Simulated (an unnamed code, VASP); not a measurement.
**Two plane-wave programs on Ta2N**

```xyz
3
Lattice="3.1093 0.0000 0.0000 -1.5547 2.6928 0.0000 0.0000 0.0000 4.7280" Properties=species:S:1:pos:R:3 pbc="T T T"
Ta    1.5547    0.8976    3.5289
Ta    0.0000    1.7952    1.1992
N     0.0000    0.0000    0.0000
```

Alike in both runs: task single point; functional PBEsol; k mesh 18 × 18 × 10; occupations gaussian, width 0.15 eV; no spin polarisation.

|  | VASP | unnamed code |
| --- | --- | --- |
| version | VASP 6.6.1 | unnamed code |
| potentials or method | VASP PAW PBE potentials, release 64 (Ta_pv, N) | scalar-relativistic, plane waves, PAW |
| plane-wave cutoff (eV) | 520 | 520 |
| valence electrons in the cell | 27 | 31 |

The unnamed code gave:

| Item | Value |
| --- | --- |
| gap on the k mesh at the Fermi level (eV) | none |
| pressure (GPa) | 0.2 |
| traceless stress, the component that is largest in VASP (GPa) | 4.67 |
| rms of the force components (eV/Å) | 0.101 |

Task: What did VASP give for the same quantities?

Result: gap on the k mesh at the Fermi level (eV): none; pressure (GPa): 0.8; traceless stress, the component that is largest in VASP (GPa): 4.57; rms of the force components (eV/Å): 0.075.

VASP's potentials were made for PBE, not for PBEsol, and the unnamed code warns of the same on its side. Atom by atom the forces differ by 0.026 eV/Å (rms over components). A gap of «none» marks a metal or a gap that the smearing closes. The functional is the same, so the differences come from potentials, cutoffs and numerics. VASP's potentials hold 27 valence electrons a cell and the unnamed code's 31, so a difference there can come from the potentials and not from the codes.

Neither program's run includes spin-orbit coupling.

Time and hardware:

- unnamed code: 5.4 s of wall time on 2 threads of an Intel Xeon 6975P-C (Granite Rapids), started by `dft run input.yaml --threads 2 --pin off --max-ram 4096MiB --backend cpu --events-out ev --progress --plain --runs-dir out`.

Each time is that of a single run on a shared host, so it is rough. A time includes anything else that the run computed. The unnamed code was a development build. These times show the scale of the cost.
